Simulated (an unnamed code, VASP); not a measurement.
One calculation of Zr3TiN4, two programs

```
CELL_PARAMETERS angstrom
3.20554 0.00000 0.00000
0.00000 3.20554 0.00000
0.00000 0.00000 9.03302
ATOMIC_POSITIONS crystal
Zr 0.00000 0.00000 0.74153
Zr 0.00000 0.00000 0.25847
Zr 0.50000 0.50000 0.00000
Ti 0.50000 0.50000 0.50000
N 0.00000 0.00000 0.50000
N 0.50000 0.50000 0.25735
N 0.00000 0.00000 0.00000
N 0.50000 0.50000 0.74265
```

Alike in both runs: functional PBE; k mesh 12 × 12 × 4; occupations fermi-dirac, width 0.15 eV; no spin polarisation.

The unnamed code relaxed the structure, and its values are those at the end. VASP's run is a single point on that final structure, the one shown.

|  | VASP | unnamed code |
| --- | --- | --- |
| version | VASP 6.6.1 | unnamed code |
| potentials or method | VASP PAW PBE potentials, release 64 (Zr_sv, Ti_sv, N) | scalar-relativistic, plane waves, PAW |
| plane-wave cutoff (eV) | 600 | 420 |
| valence electrons in the cell | 68 | 68 |

The unnamed code gave:

* gap on the k mesh at the Fermi level (eV): none
* pressure (GPa): 0.0
* rms of the force components (eV/Å): 0.000

Estimate VASP's values.

gap on the k mesh at the Fermi level (eV): none; pressure (GPa): 0.1; rms of the force components (eV/Å): 0.003.

A gap of «none» marks a metal or a gap that the smearing closes.

Time and hardware:

|  | unnamed code | VASP |
| --- | --- | --- |
| wall time | 28 s | not given |
| run on | 4 threads | 1 core |
| processor | Arm Neoverse V1 | virtual AMD Turin |
| launch command | `dft run input.yaml --threads 4 --pin off --max-ram 8192MiB --backend cpu --events-out ev --progress --plain --runs-dir out` | `mpirun -np 1 vasp_std > vasp.out` |

Each run was timed once on a host shared with other jobs, which can slow it. The unnamed code's time covers its whole relaxation, of 5 steps. The unnamed code was a development build.
